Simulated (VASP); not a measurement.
A run of VASP 6.6.1:

File INCAR:

```
SYSTEM = Hg2H3F
PREC = Accurate
ENCUT = 600
EDIFF = 1E-6
ISMEAR = 0
SIGMA = 0.15
LREAL = .False.
LASPH = .True.
NELM = 120
ALGO = Normal
ISIF = 2
LWAVE = .False.
LCHARG = .False.
GGA = PE
NBANDS = 26
GGA_COMPAT = .False.
```

KPOINTS

```
regular mesh
0
Gamma
  4 4 4
  0 0 0
```

File POSCAR:

```
Hg2H3F
1.0
   -1.5360319157      2.1703402112      6.6343591119
    1.5360319157     -2.1703402112      6.6343591119
    1.5360319157      2.1703402112     -6.6343591119
Hg H F
2 3 1
Direct
    0.6078824515      0.6078824515      0.0000000000
    0.3921175485      0.3921175485      0.0000000000
    0.5000000000      0.0000000000      0.5000000000
    0.3130865549      0.8130865549      0.5000000000
    0.6869134451      0.1869134451      0.5000000000
    0.0000000000      0.0000000000      0.0000000000
```

Potentials or basis: VASP PAW PBE potentials, release 64 (Hg, H, F).

Launch:

```sh
$ cat potpaw_PBE.64/Hg/POTCAR potpaw_PBE.64/H/POTCAR potpaw_PBE.64/F/POTCAR > POTCAR
$ mpirun -np 1 vasp_std > vasp.out
```

Hardware: 1 thread of Intel(R) Xeon(R) Processor (Emerald Rapids) (shared host).

Problem. How long does it take, and how much memory?

Solution. Wall time 2.4 min on 1 thread of Intel(R) Xeon(R) Processor (Emerald Rapids), on a shared host, peak memory 0.46 GiB. Counts: scf iterations 15, k points 18.
